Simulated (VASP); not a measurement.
# Mg4C in VASP: relaxation of the atoms with PBE

Aim: the relaxation of the atoms of Mg4C with PBE.

Program: VASP 6.6.1. These are calculated values, not measurements. Logs are shortened: lines on timing, memory, paths and dates and some standing lists are left out, and cuts for length are marked.

### 1 The cell of the first run

The cell holds a slab with vacuum, 5 atoms: a = 3.210 Å, b = 3.210 Å, c = 23.215 Å, α = 90.00°, β = 90.00°, γ = 120.00°.

### 2 Relaxation of the atoms, PBE

File INCAR:

```
SYSTEM = Mg4C
  ALGO = Normal
  DIPOL = 0.5 0.5 0.383
  EDIFF = 1E-7
  EDIFFG = -0.025
  ENCUT = 520
  GGA = PE
  GGA_COMPAT = .False.
  IBRION = 2
  IDIPOL = 3
  ISIF = 2
  ISMEAR = 0
  LASPH = .True.
  LCHARG = .False.
  LDIPOL = .True.
  LREAL = .False.
  LWAVE = .False.
  NELM = 120
  NELMDL = -8
  NELMIN = 4
  NSW = 36
  PREC = Accurate
  SIGMA = 0.1
```

File KPOINTS:

```
k-points
0
Gamma
  9 9 1
  0 0 0
```

File POSCAR:

```
Mg4C
1.0
    3.2100692859      0.0000000000      0.0000000000
   -1.6050346429      2.7800015495      0.0000000000
    0.0000000000      0.0000000000     23.2147784313
Mg C
4 1
Selective dynamics
Direct
    0.6666666667      0.3333333333      0.1723040352  F F F
    0.3333333333      0.6666666667      0.2829644272  F F F
    0.6666666667      0.3333333333      0.3920793237  F F F
    0.3333333333      0.6666666667      0.5046258988  F F F
    0.3333333333      1.1666666667      0.5635867177  F F T
```

Potentials or basis: VASP PAW PBE potentials, release 64 (Mg, C).

On the command line:

```bash
> cat potpaw_PBE.64/Mg/POTCAR potpaw_PBE.64/C/POTCAR > POTCAR
> mpirun -np 1 vasp_std > vasp.out
```

OUTCAR:

```text
SYSTEM = Mg4C
   EDIFF = 1E-7
   EDIFFG = -0.025
   ENCUT = 520
   GGA = PE
   IBRION = 2
   ISIF = 2
   ISMEAR = 0
   LASPH = .True.
   LREAL = .False.
   NELM = 120
   NELMDL = -8
   NELMIN = 4
   NSW = 36
   PREC = Accurate

 ion  position               nearest neighbor table
   1  0.667  0.333  0.172-   2 3.17   2 3.17   2 3.17
   2  0.333  0.667  0.283-   3 3.14   3 3.14   3 3.14   1 3.17   1 3.17   1 3.17
   3  0.667  0.333  0.392-   2 3.14   2 3.14   2 3.14   4 3.20   4 3.20   4 3.20
   4  0.333  0.667  0.505-   5 2.11   5 2.11   3 3.20   3 3.20   3 3.20
   5  0.333  0.167  0.564-   4 2.11   4 2.11

  LATTYP: Found a hexagonal cell.
 ALAT       =     3.2100692859
 C/A-ratio  =     7.2318621075

  Lattice vectors:

 A1 = (   3.2100692859,   0.0000000000,   0.0000000000)
 A2 = (  -1.6050346429,   2.7800015495,   0.0000000000)
 A3 = (   0.0000000000,   0.0000000000,  23.2147784313)

Analysis of symmetry for initial positions (statically):
=====================================================================
 Subroutine PRICEL returns:
 Original cell was already a primitive cell.

 Routine SETGRP: Setting up the symmetry group for a
 hexagonal supercell.

 Subroutine GETGRP returns: Found  2 space group operations
 (whereof  2 operations were pure point group operations)
 out of a pool of 24 trial point group operations.

The static configuration has the point symmetry C_1h.

Analysis of symmetry for dynamics (positions and initial velocities):
=====================================================================
 Subroutine PRICEL returns:
 Original cell was already a primitive cell.

 Routine SETGRP: Setting up the symmetry group for a
 hexagonal supercell.

 Subroutine GETGRP returns: Found  2 space group operations
 (whereof  2 operations were pure point group operations)
 out of a pool of 24 trial point group operations.

The dynamic configuration has the point symmetry C_1h.

Analysis of constrained symmetry for selective dynamics:
=====================================================================
 Subroutine PRICEL returns:
 Original cell was already a primitive cell.

 Routine SETGRP: Setting up the symmetry group for a
 hexagonal supercell.

 Subroutine GETGRP returns: Found  2 space group operations
 (whereof  2 operations were pure point group operations)
 out of a pool of 24 trial point group operations.

The constrained configuration has the point symmetry C_1h.

 Subroutine INISYM returns: Found  2 space group operations
 (whereof  2 operations are pure point group operations),
 and found     1 'primitive' translations

----------------------------------------------------------------------------------------

                                     Primitive cell

  volume of cell :     207.1686

  direct lattice vectors                    reciprocal lattice vectors
     3.210069286  0.000000000  0.000000000     0.311519756  0.179856015  0.000000000
    -1.605034643  2.780001550  0.000000000     0.000000000  0.359712030  0.000000000
     0.000000000  0.000000000 23.214778431     0.000000000  0.000000000  0.043076009

  length of vectors
     3.210069286  3.210069286 23.214778431     0.359712030  0.359712030  0.043076009

  position of ions in fractional coordinates (direct lattice)
     0.666666667  0.333333333  0.172304035
     0.333333333  0.666666667  0.282964427
     0.666666667  0.333333333  0.392079324
     0.333333333  0.666666667  0.504625899
     0.333333333  0.166666667  0.563586718

  ion indices of the primitive-cell ions
   primitive index   ion index
                 1           1
                 2           2
                 3           3
                 4           4
                 5           5

----------------------------------------------------------------------------------------

 KPOINTS: k-points

Automatic generation of k-mesh.
 Grid dimensions read from file:
 generate k-points for:    9    9    1

 Generating k-lattice:

  Cartesian coordinates                     Fractional coordinates (reciprocal lattice)
     0.034613306  0.019984002  0.000000000     0.111111111  0.000000000  0.000000000
     0.000000000  0.039968003  0.000000000     0.000000000  0.111111111  0.000000000
     0.000000000  0.000000000  0.043076009     0.000000000  0.000000000  1.000000000

  Length of vectors
     0.039968003  0.039968003  0.043076009

  Shift w.r.t. Gamma in fractional coordinates (k-lattice)
     0.000000000  0.000000000  0.000000000

 Subroutine IBZKPT returns following result:
 ===========================================

 Found     25 irreducible k-points:

 Following reciprocal coordinates:
            Coordinates               Weight
  0.000000  0.000000  0.000000      1.000000
  0.111111  0.000000  0.000000      2.000000
  0.000000  0.111111  0.000000      4.000000
  0.222222 -0.000000  0.000000      2.000000
  0.000000  0.222222  0.000000      4.000000
  0.333333  0.000000  0.000000      2.000000
[... 16 lines left out ...]
 -0.222222 -0.444444  0.000000      4.000000
  0.444444  0.333333  0.000000      4.000000
   k-points           NKPTS =     25   k-points in BZ     NKDIM =     25   number of bands    NBANDS=     10
   number of dos      NEDOS =    301   number of ions     NIONS =      5
   total plane-waves  NPLWV = 103680
   dimension x,y,z NGX =    24 NGY =   24 NGZ =  180
   dimension x,y,z NGXF=    48 NGYF=   48 NGZF=  360
   ions per type =               4   1
   NGX,Y,Z   is equivalent  to a cutoff of  12.43, 12.43, 12.89 a.u.
   NGXF,Y,Z  is equivalent  to a cutoff of  24.86, 24.86, 25.78 a.u.
 SYSTEM =  Mg4C
   PREC   = accura    normal or accurate (medium, high low for compatibility)
   ISTART =      0    job   : 0-new  1-cont  2-samecut
   ICHARG =      2    charge: 1-file 2-atom 10-const
   ISPIN  =      1    spin polarized calculation?
   LNONCOLLINEAR =      F non collinear calculations
   LSORBIT =      F    spin-orbit coupling
   LASPH  =      T    aspherical Exc in radial PAW
   ENCUT  =  520.0 eV  38.22 Ry    6.18 a.u.   5.97  5.97 43.16*2*pi/ulx,y,z
   NELM   =    120;   NELMIN=  4; NELMDL= -8     # of ELM steps
   EDIFF  = 0.1E-06   stopping-criterion for ELM
   LREAL  =      F    real-space projection
   EDIFFG = -.3E-01   stopping-criterion for IOM
   NSW    =     36    number of steps for IOM
   IBRION =      2    ionic relax: 0-MD 1-quasi-New 2-CG
   NFREE  =      1    steps in history (QN), initial steepest desc. (CG)
   ISIF   =      2    stress and relaxation
   ISYM   =      2    0-nonsym 1-usesym 2-fastsym
   POTIM  = 0.5000    time-step for ionic-motion
   TEBEG  =    0.0;   TEEND  =   0.0 temperature during run
   PSTRESS=    0.0 pullay stress
   NELECT =      12.0000    total number of electrons
   NUPDOWN=      -1.0000    fix difference up-down
   EMIN   =  10.00;   EMAX   =-10.00  energy-range for DOS
   EFERMI =   0.00;   METHOD = LEGACY
   ISMEAR =     0;   SIGMA  =   0.10  broadening in eV -4-tet -1-fermi 0-gaus
   EFERMI_NEDOS =   21; number of points for ismear=-14 and -15
   IALGO  =     38    algorithm
   IMIX   =      4    mixing-type and parameters
     AMIX     =   0.40;   BMIX     =  1.00
     AMIX_MAG =   1.60;   BMIX_MAG =  1.00
  volume/ion in A,a.u.               =      41.43       279.61
  Fermi-wavevector in a.u.,A,eV,Ry     =   0.633423  1.196996  5.458996  0.401225
  Thomas-Fermi vector in A             =   1.697074
   LORBIT       =      0    0 simple, 1 ext, 2 COOP (PROOUT), +10 PAW based schemes
   GGA     = PE    functional components
   LHFCALC =     F    Hartree Fock is set to
   AEXX    =    0.0000 exact exchange contribution
   IVDW    =     0    specifies the selected vdW correction
   LEPSILON=     F    determine dielectric tensor
   LRPA    =     F    only Hartree local field effects (RPA)
 conjugate gradient relaxation of ions
 non-spin polarized calculation
 Gauss-broadening in eV      SIGMA  =   0.10
  energy-cutoff  :      520.00
  volume of cell :      207.17
 maximum number of plane-waves:      5628
   NGX = 11   NGY = 11   NGZ = 87

--------------------------------------- Ionic step        1  -------------------------------------------

 number of electron      12.0000000 magnetization

 Free energy of the ion-electron system (eV)
  ---------------------------------------------------
  ext. energy  EPLUGINS =         0.00000000
  ---------------------------------------------------
  free energy    TOTEN  =        -9.71758146 eV

  energy without entropy =       -9.69440333  energy(sigma->0) =       -9.70599239

------------------------ aborting loop because EDIFF is reached ----------------------------------------

  FORCE on cell =-STRESS in cart. coord.  units (eV):
  Direction    XX          YY          ZZ          XY          YZ          ZX
  --------------------------------------------------------------------------------------
  -------------------------------------------------------------------------------------
  Total       -1.8672785     -0.1666226      0.6716944     -1.4728112      0.1541499      0.2669956
  in kB      -14.4409478     -1.2886072      5.1946740    -11.3902611      1.1921472      2.0648601
  external PRESSURE =      -3.5116270 kB  Pullay stress =       0.0000000 kB
[... 65 lines left out ...]
--------------------------------------- Ionic step        3  -------------------------------------------

 number of electron      12.0000000 magnetization

 dipolmoment           0.000000      0.000000      0.161205 electrons x Angstroem

 Free energy of the ion-electron system (eV)
  ---------------------------------------------------
  ext. energy  EPLUGINS =         0.00000000
  ---------------------------------------------------
  free energy    TOTEN  =        -9.72029726 eV

  energy without entropy =       -9.69717792  energy(sigma->0) =       -9.70873759

 E-fermi :  -1.6132     XC(G=0):  -4.9082

 val. band max:       -1.6291696333   @ k =  -0.4444   0.3333   0.0000
 cond. band min:      -1.5961246317   @ k =   0.2222  -0.0000   0.0000
 fundamental gap:      0.0330450016
 Fermi energy:        -1.6132330594

 k-point     1 :       0.0000    0.0000    0.0000
  band No.  band energies     occupation
      1     -11.6256      2.00000
      2      -8.1188      2.00000
      3      -7.0671      2.00000
      4      -5.5110      2.00000
      5      -3.6878      2.00000
      6      -2.1832      2.00000
      7      -0.1977      0.00000
      8      -0.0727      0.00000
      9       0.5110      0.00000
     10       1.7109      0.00000
[... 287 lines left out ...]
 k-point    24 :       0.4444    0.3333    0.0000
  band No.  band energies     occupation
      1      -9.8727      2.00000
      2      -3.8713      2.00000
      3      -3.5653      2.00000
      4      -2.7415      2.00000
      5      -2.1553      2.00000
      6      -1.7790      1.98097
      7      -1.6724      1.59698
      8      -0.6293      0.00000
      9      -0.4003      0.00000
     10       0.3532      0.00000

 [... further k-points ...]

------------------------ aborting loop because EDIFF is reached ----------------------------------------

 vacuum level on the upper side and lower side of the slab       (xc-potential included)         1.587        -1.723

  FORCE on cell =-STRESS in cart. coord.  units (eV):
  Direction    XX          YY          ZZ          XY          YZ          ZX
  --------------------------------------------------------------------------------------
  -------------------------------------------------------------------------------------
  Total       -2.0023184     -0.4796924      0.5090024     -1.3186328      0.1526083      0.2643255
  in kB      -15.4853043     -3.7097910      3.9364652    -10.1978936      1.1802250      2.0442104
  external PRESSURE =      -5.0862100 kB  Pullay stress =       0.0000000 kB
[... 20 lines left out ...]
  FREE ENERGIE OF THE ION-ELECTRON SYSTEM (eV)
  ---------------------------------------------------
  free  energy   TOTEN  =        -9.7202972558 eV

  energy  without entropy=       -9.6971779167  energy(sigma->0) =       -9.70873759

 reached required accuracy - stopping structural energy minimisation

 vacuum level on the upper side and lower side of the slab         5.403         2.008
```

Wall time 3.6 min (1 thread of Oxide Virtual Turin-like, shared host); peak memory 0.31 GiB.

What came out:

| Property | Result |
| --- | --- |
| Free energy | -9.7203 eV |
| Energy gained by relaxing | 0.5 meV/atom |
| Ionic steps | 3 |
| Band gap on the k mesh | zero (bands 6 and 7 overlap by 0.14 eV) |

The path:
```tsv
step	energy change (eV)	largest force on free atoms (eV/Å)	pressure (GPa)
1	0.0000	0.1584	-0.35
2	-0.0011	0.1235	-0.39
3	-0.0027	0.0204	-0.51
```

Final structure:
```xyz
5
Lattice="3.2101 0.0000 0.0000 -1.6050 2.7800 0.0000 0.0000 0.0000 23.2148" Properties=species:S:1:pos:R:3 pbc="T T T"
Mg    1.6050    0.9267    4.0000
Mg    0.0000    1.8533    6.5690
Mg    1.6050    0.9267    9.1020
Mg    0.0000    1.8533   11.7148
C     0.8025    0.4633   13.1141
```

The gap in the log of VASP goes by the Fermi energy; the results here count the filled bands.